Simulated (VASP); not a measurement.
TiO2: single point with r2SCAN+D4

The system is TiO2.

```
Ti O
1.0
     6.07041   -1.85801    0.00000
     6.07041    1.85801    0.00000
    -1.90226    0.00000    6.24343
Ti O
4 8
Direct
  0.90007 0.90007 0.28960
  0.19529 0.19529 0.28376
  0.09993 0.09993 0.71040
  0.80471 0.80471 0.71624
  0.36193 0.36193 0.29340
  0.26349 0.26349 0.65250
  0.86719 0.86719 0.99529
  0.73651 0.73651 0.34750
  0.94165 0.94165 0.63002
  0.13281 0.13281 0.00471
  0.63807 0.63807 0.70660
  0.05835 0.05835 0.36998
```

* Program: VASP 6.6.1
* Task: single point
* Functional: r2SCAN
* Dispersion: D4
* Potentials or basis: VASP PAW PBE potentials, release 64 (Ti_sv, O)
* Cutoff: 520 eV
* k mesh: 8 × 8 × 4
* Occupations: fermi-dirac, width 0.05 eV
* Spin: no spin polarisation
* Dipole correction: no
* Further INCAR settings: ALGO = Normal; EDIFF = 1e-06; NBANDS = 60

```
Pressure                   : 2.8 GPa
Largest force              : 0.171 eV/Å
Band gap on the k mesh     : 3.29 eV (least direct gap 3.49 eV)
Dispersion energy per atom : -0.074 eV
```

Forces on the atoms (eV/Å):
```
Ti  -0.123  0.000  0.051
Ti  -0.033  0.000  0.168
Ti   0.123  0.000 -0.051
Ti   0.033  0.000 -0.168
O    0.045  0.000  0.021
O    0.038  0.000 -0.048
O    0.047  0.000  0.146
O   -0.038  0.000  0.048
O   -0.129  0.000 -0.087
O   -0.047  0.000 -0.146
O   -0.045  0.000 -0.021
O    0.129  0.000  0.087
```

Stress tensor (GPa, compression positive):
```
2.80 0.00 0.21
0.00 2.82 0.00
0.21 0.00 2.84
```

Levels at points of the mesh, in eV from the valence-band top:
```csv
k point,band 44,band 45,band 46,band 47,band 48,band 49,band 50,band 51,band 52,band 53
"(0.00, 0.00, 0.00)",-0.88,-0.81,-0.75,-0.37,-0.20,3.29,3.66,3.88,3.90,3.95
"(0.50, 0.00, 0.00)",-1.06,-0.91,-0.50,-0.21,-0.13,3.68,3.73,4.19,4.25,4.51
"(0.50, 0.50, 0.00)",-0.97,-0.94,-0.63,-0.42,-0.13,3.44,3.50,4.01,4.11,4.12
"(0.00, 0.00, 0.50)",-0.78,-0.73,-0.64,-0.64,-0.46,3.40,3.69,3.87,3.96,3.99
"(0.50, 0.00, 0.50)",-0.85,-0.71,-0.54,-0.10,-0.01,3.73,3.78,4.03,4.27,4.40
"(0.50, 0.50, 0.50)",-1.14,-0.93,-0.39,-0.24,-0.21,3.56,3.68,3.84,3.99,4.01
```

Wall time 2.8 h on 1 thread of Oxide Virtual Turin-like Processor, with other jobs on the host, peak memory 0.64 GiB.

Caveat: the PAW data sets were made with another functional, which shifts forces and pressure a little. A k mesh can miss the band edges.
